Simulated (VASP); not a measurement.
A run of VASP 6.6.1:

File INCAR:

```
SYSTEM = SF6
PREC = Accurate
ENCUT = 600
EDIFF = 1E-6
ISMEAR = 0
SIGMA = 0.01
LREAL = .False.
LASPH = .True.
NELM = 120
ALGO = Normal
ISIF = 2
LWAVE = .False.
LCHARG = .True.
GGA = PS
LELF = .True.
LVHAR = .True.
NBANDS = 33
GGA_COMPAT = .False.
```

Contents of KPOINTS:

```
regular mesh
0
Gamma
  4 4 4
  0 0 0
```

File POSCAR:

```
SF6
1.0
   -2.8735050000      2.8735050000      2.8735050000
    2.8735050000     -2.8735050000      2.8735050000
    2.8735050000      2.8735050000     -2.8735050000
S F
1 6
Direct
    0.0000000000      0.0000000000      0.0000000000
    0.7256270000      0.7256270000      0.0000000000
    0.2743730000      0.2743730000      0.0000000000
    0.0000000000      0.2743730000      0.2743730000
    0.0000000000      0.7256270000      0.7256270000
    0.7256270000      0.0000000000      0.7256270000
    0.2743730000      0.0000000000      0.2743730000
```

Potentials or basis: VASP PAW PBE potentials, release 64 (S, F).

The run is started by

```bash
$ cat potpaw_PBE.64/S/POTCAR potpaw_PBE.64/F/POTCAR > POTCAR
$ mpirun -np 1 vasp_std > vasp.out
```

Hardware: 1 thread of Intel Xeon 8259CL, with other jobs on the host.

Task: How long does it take, and how much memory?

Result: Run time: 59 s on 1 thread of Intel Xeon 8259CL (shared host), peak memory 0.24 GiB. Counts: scf iterations 14, k points 8.
